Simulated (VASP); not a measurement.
# Mn3Sn (P6_3/mmc) in VASP: a series of runs

Runs on Mn3Sn. Level: PBE. Tasks: relaxation of shape and atoms at fixed volume.

All numbers are computed with VASP 6.6.1; they aren't measurements. Logs are shortened: lines on timing, memory, paths and dates and some standing lists are left out, and cuts for length are marked.

### 1 The cell of the first run

It takes space group P6_3/mmc (No. 194, hexagonal). The conventional cell has a = 5.494 Å, b = 5.494 Å, c = 4.332 Å, α = 90.00°, β = 90.00°, γ = 120.00°. Mn (site symmetry mm2) has 8 Mn at 2.45 to 3.04 Å and 4 Sn at 2.75 to 2.79 Å within 3.2 Å. Sn (site symmetry -6m2) has 12 Mn at 2.75 to 2.79 Å within 3.6 Å.

### 2 Relaxation of shape and atoms at fixed volume, PBE, collinear spin (14.15 Å³/atom)

Input file INCAR:

```
SYSTEM = Mn3Sn
PREC = Accurate
ENCUT = 600
EDIFF = 1E-6
ISMEAR = 0
SIGMA = 0.1
LREAL = .False.
LASPH = .True.
NELM = 150
ALGO = Normal
ISIF = 4
LWAVE = .False.
LCHARG = .False.
ISPIN = 2
MAGMOM = 3.24 3.24 3.24 3.24 3.24 3.24 -0.14 -0.14
LORBIT = 11
LMAXMIX = 4
GGA = PE
IBRION = 2
NSW = 50
EDIFFG = -0.01
KPAR = 4
```

Input file KPOINTS:

```
regular mesh
0
Gamma
  6 6 8
  0 0 0
```

Input file POSCAR:

```
Mn3Sn
1.0
    5.4941509390      0.0000000000      0.0000000000
   -2.7470754695      4.7580742854      0.0000000000
    0.0000000000      0.0000000000      4.3317312908
Mn Sn
6 2
Direct
    0.8510669782      0.7021339564      0.2500000000
    0.1489330218      0.8510669782      0.7500000000
    0.2978660436      0.1489330218      0.2500000000
    0.1489330218      0.2978660436      0.7500000000
    0.8510669782      0.1489330218      0.2500000000
    0.7021339564      0.8510669782      0.7500000000
    0.3333333333      0.6666666667      0.2500000000
    0.6666666667      0.3333333333      0.7500000000
```

Potentials or basis: VASP PAW PBE potentials, release 64 (Mn_pv, Sn_d).

On the command line:

```console
cat potpaw_PBE.64/Mn_pv/POTCAR potpaw_PBE.64/Sn_d/POTCAR > POTCAR
mpirun -np 4 vasp_std > vasp.out
```

OUTCAR:

```text
SYSTEM = Mn3Sn
   PREC = Accurate
   ENCUT = 600
   EDIFF = 1E-6
   ISMEAR = 0
   LREAL = .False.
   LASPH = .True.
   NELM = 150
   ISIF = 4
   ISPIN = 2
   LORBIT = 11
   GGA = PE
   IBRION = 2
   NSW = 50
   EDIFFG = -0.01

 ion  position               nearest neighbor table
   1  0.851  0.702  0.250-   3 2.45   5 2.45   2 2.59   2 2.59   6 2.59   6 2.59   7 2.75   7 2.75
                             8 2.79   8 2.79   5 3.04   3 3.04
   2  0.149  0.851  0.750-   4 2.45   6 2.45   3 2.59   3 2.59   1 2.59   1 2.59   8 2.75   8 2.75
                             7 2.79   7 2.79   4 3.04   6 3.04
   3  0.298  0.149  0.250-   1 2.45   5 2.45   2 2.59   2 2.59   4 2.59   4 2.59   7 2.75   7 2.75
                             8 2.79   8 2.79   1 3.04   5 3.04
   4  0.149  0.298  0.750-   2 2.45   6 2.45   5 2.59   5 2.59   3 2.59   3 2.59   8 2.75   8 2.75
                             7 2.79   7 2.79   2 3.04   6 3.04
   5  0.851  0.149  0.250-   1 2.45   3 2.45   6 2.59   6 2.59   4 2.59   4 2.59   7 2.75   7 2.75
                             8 2.79   8 2.79   1 3.04   3 3.04
   6  0.702  0.851  0.750-   4 2.45   2 2.45   5 2.59   5 2.59   1 2.59   1 2.59   8 2.75   8 2.75
                             7 2.79   7 2.79   4 3.04   2 3.04
   7  0.333  0.667  0.250-   3 2.75   1 2.75   5 2.75   5 2.75   3 2.75   1 2.75   2 2.79   2 2.79
                             4 2.79   4 2.79   6 2.79   6 2.79
   8  0.667  0.333  0.750-   6 2.75   4 2.75   2 2.75   2 2.75   6 2.75   4 2.75   5 2.79   5 2.79
                             1 2.79   1 2.79   3 2.79   3 2.79

  LATTYP: Found a hexagonal cell.
 ALAT       =     5.4941509390
 C/A-ratio  =     0.7884259713

  Lattice vectors:

 A1 = (   5.4941509390,   0.0000000000,   0.0000000000)
 A2 = (  -2.7470754695,   4.7580742854,   0.0000000000)
 A3 = (   0.0000000000,   0.0000000000,   4.3317312908)

Analysis of symmetry for initial positions (statically):
=====================================================================
 Subroutine PRICEL returns:
 Original cell was already a primitive cell.

 Routine SETGRP: Setting up the symmetry group for a
 hexagonal supercell.

 Subroutine GETGRP returns: Found 24 space group operations
 (whereof 12 operations were pure point group operations)
 out of a pool of 24 trial point group operations.

The static configuration has the point symmetry D_3d.
 The point group associated with its full space group is D_6h.

Analysis of symmetry for dynamics (positions and initial velocities):
=====================================================================
 Subroutine PRICEL returns:
 Original cell was already a primitive cell.

 Routine SETGRP: Setting up the symmetry group for a
 hexagonal supercell.

 Subroutine GETGRP returns: Found 24 space group operations
 (whereof 12 operations were pure point group operations)
 out of a pool of 24 trial point group operations.

The dynamic configuration has the point symmetry D_3d.
 The point group associated with its full space group is D_6h.

Analysis of structural, dynamic, and magnetic symmetry:
=====================================================================
 Subroutine PRICEL returns:
 Original cell was already a primitive cell.

 Routine SETGRP: Setting up the symmetry group for a
 hexagonal supercell.

 Subroutine GETGRP returns: Found 24 space group operations
 (whereof 12 operations were pure point group operations)
 out of a pool of 24 trial point group operations.

The overall configuration has the point symmetry D_3d.
 The point group associated with its full space group is D_6h.

 Subroutine INISYM returns: Found 24 space group operations
 (whereof 12 operations are pure point group operations),
 and found     1 'primitive' translations

----------------------------------------------------------------------------------------

                                     Primitive cell

  volume of cell :     113.2383

  direct lattice vectors                    reciprocal lattice vectors
     5.494150939  0.000000000  0.000000000     0.182011745  0.105084530  0.000000000
    -2.747075469  4.758074285  0.000000000     0.000000000  0.210169060  0.000000000
[... 85 lines left out ...]
   NGX,Y,Z   is equivalent  to a cutoff of  14.52, 14.52, 13.82 a.u.
   NGXF,Y,Z  is equivalent  to a cutoff of  29.05, 29.05, 27.63 a.u.
 SYSTEM =  Mn3Sn
   PREC   = accura    normal or accurate (medium, high low for compatibility)
   ISTART =      0    job   : 0-new  1-cont  2-samecut
   ICHARG =      2    charge: 1-file 2-atom 10-const
   ISPIN  =      2    spin polarized calculation?
   LNONCOLLINEAR =      F non collinear calculations
   LSORBIT =      F    spin-orbit coupling
   LASPH  =      T    aspherical Exc in radial PAW
   ENCUT  =  600.0 eV  44.10 Ry    6.64 a.u.  10.97 10.97  8.65*2*pi/ulx,y,z
   NELM   =    150;   NELMIN=  2; NELMDL= -5     # of ELM steps
   EDIFF  = 0.1E-05   stopping-criterion for ELM
   LREAL  =      F    real-space projection
   EDIFFG = -.1E-01   stopping-criterion for IOM
   NSW    =     50    number of steps for IOM
   IBRION =      2    ionic relax: 0-MD 1-quasi-New 2-CG
   NFREE  =      1    steps in history (QN), initial steepest desc. (CG)
   ISIF   =      4    stress and relaxation
   ISYM   =      2    0-nonsym 1-usesym 2-fastsym
   POTIM  = 0.5000    time-step for ionic-motion
   TEBEG  =    0.0;   TEEND  =   0.0 temperature during run
   PSTRESS=    0.0 pullay stress
   NELECT =     106.0000    total number of electrons
   NUPDOWN=      -1.0000    fix difference up-down
   EMIN   =  10.00;   EMAX   =-10.00  energy-range for DOS
   EFERMI =   0.00;   METHOD = LEGACY
   ISMEAR =     0;   SIGMA  =   0.10  broadening in eV -4-tet -1-fermi 0-gaus
   EFERMI_NEDOS =   21; number of points for ismear=-14 and -15
   IALGO  =     38    algorithm
   IMIX   =      4    mixing-type and parameters
     AMIX     =   0.40;   BMIX     =  1.00
     AMIX_MAG =   1.60;   BMIX_MAG =  1.00
  volume/ion in A,a.u.               =      14.15        95.52
  Fermi-wavevector in a.u.,A,eV,Ry     =   1.601446  3.026294 34.893908  2.564630
  Thomas-Fermi vector in A             =   2.698423
   LORBIT       =     11    0 simple, 1 ext, 2 COOP (PROOUT), +10 PAW based schemes
   GGA     = PE    functional components
   LHFCALC =     F    Hartree Fock is set to
   AEXX    =    0.0000 exact exchange contribution
   IVDW    =     0    specifies the selected vdW correction
   LEPSILON=     F    determine dielectric tensor
   LRPA    =     F    only Hartree local field effects (RPA)
 conjugate gradient relaxation of ions
 spin polarized calculation
 Gauss-broadening in eV      SIGMA  =   0.10
  energy-cutoff  :      600.00
  volume of cell :      113.24
 maximum number of plane-waves:      3798
 NGX is ok and might be reduce to    48

--------------------------------------- Ionic step        1  -------------------------------------------

 number of electron     105.9999974 magnetization      10.4691888

 Free energy of the ion-electron system (eV)
  ---------------------------------------------------
  ext. energy  EPLUGINS =         0.00000000
  ---------------------------------------------------
  free energy    TOTEN  =       -60.56363240 eV

  energy without entropy =      -60.53225139  energy(sigma->0) =      -60.54794190

------------------------ aborting loop because EDIFF is reached ----------------------------------------

  FORCE on cell =-STRESS in cart. coord.  units (eV):
  Direction    XX          YY          ZZ          XY          YZ          ZX
  --------------------------------------------------------------------------------------
  -------------------------------------------------------------------------------------
  Total       -1.9344017     -1.9344017     -1.8330411      0.0000000      0.0000000      0.0000000
  in kB      -27.3693154    -27.3693154    -25.9351916      0.0000000      0.0000000      0.0000000
  external PRESSURE =     -26.8912742 kB  Pullay stress =       0.0000000 kB
[... 197 lines left out ...]
--------------------------------------- Ionic step        6  -------------------------------------------

 number of electron     105.9999969 magnetization      10.5999394

 Free energy of the ion-electron system (eV)
  ---------------------------------------------------
  ext. energy  EPLUGINS =         0.00000000
  ---------------------------------------------------
  free energy    TOTEN  =       -60.56678638 eV

  energy without entropy =      -60.53304515  energy(sigma->0) =      -60.54991577

 E-fermi :   9.9237     XC(G=0): -12.7383

 val. band max:        9.9214931387   @ k =   0.5000  -0.0000   0.3750
 cond. band min:       9.9320997972   @ k =   0.3333   0.3333   0.3750
 fundamental gap:      0.0106066585
 Fermi energy:         9.9237111803

 spin component 1

 k-point     1 :       0.0000    0.0000    0.0000
  band No.  band energies     occupation
      1     -38.7641      1.00000
      2     -38.7195      1.00000
      3     -38.7143      1.00000
      4     -38.7143      1.00000
      5     -38.6940      1.00000
      6     -38.6856      1.00000
[... 1621 lines left out ...]
     64      11.1030      0.00000
     65      11.5325      0.00000

 [... further k-points ...]

 spin component 2

 k-point     1 :       0.0000    0.0000    0.0000
  band No.  band energies     occupation
      1     -36.8755      1.00000
      2     -36.8544      1.00000
      3     -36.7808      1.00000
      4     -36.7808      1.00000
      5     -36.7781      1.00000
      6     -36.7514      1.00000
[... 1621 lines left out ...]
     64      12.5318      0.00000
     65      12.8586      0.00000

 [... further k-points ...]

 [bands above 65 left out]

------------------------ aborting loop because EDIFF is reached ----------------------------------------

  FORCE on cell =-STRESS in cart. coord.  units (eV):
  Direction    XX          YY          ZZ          XY          YZ          ZX
  --------------------------------------------------------------------------------------
  -------------------------------------------------------------------------------------
  Total       -2.0811869     -2.0811869     -2.0879214      0.0000000      0.0000000     -0.0000000
  in kB      -29.4461391    -29.4461391    -29.5414230      0.0000000      0.0000000     -0.0000000
  external PRESSURE =     -29.4779004 kB  Pullay stress =       0.0000000 kB
[... 23 lines left out ...]
  FREE ENERGIE OF THE ION-ELECTRON SYSTEM (eV)
  ---------------------------------------------------
  free  energy   TOTEN  =       -60.5667863833 eV

  energy  without entropy=      -60.5330451468  energy(sigma->0) =      -60.54991577

 reached required accuracy - stopping structural energy minimisation

 total charge

# of ion       s       p       d       tot
------------------------------------------
    1        0.337   6.285   5.141  11.763
    2        0.337   6.285   5.141  11.763
    3        0.337   6.285   5.141  11.763
    4        0.337   6.285   5.141  11.763
    5        0.337   6.285   5.141  11.763
    6        0.337   6.285   5.141  11.763
    7        1.086   1.366  10.068  12.520
    8        1.086   1.366  10.068  12.520
--------------------------------------------------
tot          4.193  40.443  50.984  95.619

 magnetization (x)

# of ion       s       p       d       tot
------------------------------------------
    1        0.001  -0.000   1.771   1.771
    2        0.001  -0.000   1.771   1.771
    3        0.001  -0.000   1.771   1.771
    4        0.001  -0.000   1.771   1.771
    5        0.001  -0.000   1.771   1.771
    6        0.001  -0.000   1.771   1.771
    7       -0.021  -0.121   0.027  -0.116
    8       -0.021  -0.121   0.027  -0.116
--------------------------------------------------
tot         -0.039  -0.245  10.679  10.395
```

It took 13 min on 4 MPI ranks of Intel Xeon Platinum 8259CL at 2.50GHz (Skylake/Cascade Lake), shared host; peak memory 0.67 GiB.

What came out:

```
Free energy                                           : -60.5668 eV
Energy gained by relaxing                             : 0.4 meV/atom
Ionic steps                                           : 6
Pressure after relaxing                               : -2.9 GPa
Net moment                                            : 10.60 μB per cell
Site moments                                          : Mn +1.77; Sn -0.12 μB
Valence electrons inside the program's atomic spheres : Mn 11.76; Sn 12.52
```

Step by step:
| step | energy change (eV) | largest force (eV/Å) | pressure (GPa) | volume (Å³) |
| --- | --- | --- | --- | --- |
| 1 | 0.0000 | 0.0964 | -2.69 | 113.24 |
| 2 | -0.0021 | 0.0515 | -2.79 | 113.24 |
| 3 | -0.0028 | 0.0297 | -3.04 | 113.24 |
| 4 | -0.0031 | 0.0045 | -2.96 | 113.24 |
| 5 | -0.0031 | 0.0021 | -2.97 | 113.24 |
| 6 | -0.0032 | 0.0009 | -2.95 | 113.24 |

Final structure:
```cif
data_structure
_symmetry_space_group_name_H-M 'P 1'
_symmetry_Int_Tables_number 1
_cell_length_a 5.4893
_cell_length_b 5.4893
_cell_length_c 4.3394
_cell_angle_alpha 90.000
_cell_angle_beta 90.000
_cell_angle_gamma 120.000
_cell_volume 113.24
loop_
_atom_site_label
_atom_site_type_symbol
_atom_site_fract_x
_atom_site_fract_y
_atom_site_fract_z
_atom_site_occupancy
Mn1 Mn 0.84998 0.69996 0.25000 1
Mn2 Mn 0.15002 0.84998 0.75000 1
Mn3 Mn 0.30004 0.15002 0.25000 1
Mn4 Mn 0.15002 0.30004 0.75000 1
Mn5 Mn 0.84998 0.15002 0.25000 1
Mn6 Mn 0.69996 0.84998 0.75000 1
Sn1 Sn 0.33333 0.66667 0.25000 1
Sn2 Sn 0.66667 0.33333 0.75000 1
```

Caveat: spin-orbit coupling is left out, which moves the levels of the heavy elements.

(Continued in part 2 of 2.)
